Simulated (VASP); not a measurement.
Write the native input for VASP 6.6.1 that does the following.

* Task: electric field gradients
* Functional: PBE
* Potentials or basis: VASP PAW PBE potentials, release 64 (Mn_pv)
* Cutoff: 520 eV
* k mesh: 14 × 14 × 14
* Occupations: fermi-dirac, width 0.05 eV
* Spin: collinear spin, ferromagnetic start
* Starting moments: [4.0] μB
* Dipole correction: no
* Further INCAR settings: ALGO = Normal; EDIFF = 1e-08; NBANDS = 16

The structure of Mn lies in POSCAR:

```
Mn
1.0
    2.2413794298      0.0000000000      0.0000000000
    0.0000000000      2.2413794298      0.0000000000
    0.0000000000      0.0000000000      2.2413794298
Mn
1
Direct
    0.0000000000      0.0000000000      0.0000000000
```

This cell differs from its parent crystal: volume scaled by 0.9405.

The input as run:

INCAR

```
ALGO = Normal
EDIFF = 1E-8
ENCUT = 520
GGA = PE
ISIF = 2
ISMEAR = -1
ISPIN = 2
LASPH = True
LCHARG = False
LEFG = True
LMAXMIX = 4
LORBIT = 11
LREAL = False
LWAVE = False
MAGMOM = 4
NBANDS = 16
NELM = 150
PREC = Accurate
SIGMA = 0.05
```

KPOINTS

```
k-points
0
Gamma
  14 14 14
```

Potentials or basis: VASP PAW PBE potentials, release 64 (Mn_pv).

The run is started by

```console
$ cat potpaw_PBE.64/Mn_pv/POTCAR > POTCAR
$ mpirun -np 1 vasp_std > vasp.out
```

It gave:

```json
{
  "Pressure": "14.4 GPa",
  "Net moment": "0.33 μB per cell",
  "Site moments": "Mn +0.33 μB",
  "Valence electrons inside the program's atomic spheres": "Mn 12.11"
}
```

Caveat: without QUAD_EFG the Cq values of the log hold for a quadrupole moment of 1 mb, not for the nuclei; the moment fell far below its start of 4 μB, so a state of higher moment may lie lower in energy.

Wall time 21 s on 1 thread of Intel(R) Xeon(R) 6975P-C (Granite Rapids), with other jobs on the host, peak memory 0.15 GiB.
